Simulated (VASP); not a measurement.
A run of VASP 6.6.1:

File INCAR:

```
ALGO = Normal ; EDIFF = 1E-6
ENCUT = 500 ; GGA = PE
GGA_COMPAT = F ; ISIF = 2
ISMEAR = 0 ; LASPH = T
LCHARG = F ; LREAL = F
LWAVE = F ; NBANDS = 16
NELM = 120 ; PREC = Accurate
SIGMA = 0.02
```

KPOINTS

```
k-points
0
Gamma
  8 8 8
```

The input POSCAR:

```
GaP
1.0
    0.0000000000      2.7533029095      2.7533029095
    2.7533029095      0.0000000000      2.7533029095
    2.7533029095      2.7533029095      0.0000000000
Ga P
1 1
Direct
    0.0000000000      0.0000000000      0.0000000000
    0.2500000000      0.2500000000      0.2500000000
```

Potentials or basis: VASP PAW PBE potentials, release 64 (Ga_d, P).

Launch:

```console
$ cat potpaw_PBE.64/Ga_d/POTCAR potpaw_PBE.64/P/POTCAR > POTCAR
$ mpirun -np 1 vasp_std > vasp.out
```

Hardware: 1 thread of AMD EPYC 7R13, on a shared host.

**Question.** How long does it take, and how much memory?

**Answer.** Wall time 33 s on 1 thread of AMD EPYC 7R13 (shared host), peak memory 0.16 GiB. Counts: scf iterations 12, k points 29.
